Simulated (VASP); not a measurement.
A run of VASP 6.6.1 is set up as follows.

The input INCAR:

```
  PREC = Accurate
  ENCUT = 500
  EDIFF = 1E-7
  ISMEAR = 0
  SIGMA = 0.1
  LREAL = F
  LASPH = T
  NELM = 120
  ALGO = Normal
  ISIF = 3
  LWAVE = F
  LCHARG = F
  GGA = PE
  IBRION = 2
  NSW = 100
  EDIFFG = -0.002
  GGA_COMPAT = F
  NELMIN = 4
```

Contents of KPOINTS:

```
Automatic mesh
0
Gamma
  12 12 12
```

POSCAR

```
GaSb
1.0
    0.0000000000      3.1072501448      3.1072501448
    3.1072501448      0.0000000000      3.1072501448
    3.1072501448      3.1072501448      0.0000000000
Ga Sb
1 1
Direct
    0.0000000000      0.0000000000      0.0000000000
    0.2500000000      0.2500000000      0.2500000000
```

Potentials or basis: VASP PAW PBE potentials, release 64 (Ga_d, Sb).

Launch:

```console
$ cat potpaw_PBE.64/Ga_d/POTCAR potpaw_PBE.64/Sb/POTCAR > POTCAR
$ mpirun -np 1 vasp_std > vasp.out
```

Task: Estimate the space group after relaxing (to 0.1 Å).

Result: F-43m (No. 216).

Task: Predict the relaxed volume.

Result: 30.04 Å³/atom.

Final structure:
```yaml
crystal:
  lattice:
    - [0.00000, 3.10846, 3.10846]
    - [3.10846, 0.00000, 3.10846]
    - [3.10846, 3.10846, 0.00000]
  atoms:
    - { symbol: Ga, position: [0.00000, 0.00000, 0.00000] }
    - { symbol: Sb, position: [0.25000, 0.25000, 0.25000] }
```

Timing: the PBE cell relaxation behind this (2 atoms in its input) took 71 s of wall time on one MPI rank of Intel Xeon 8481C. The host was shared, so the time is rough.
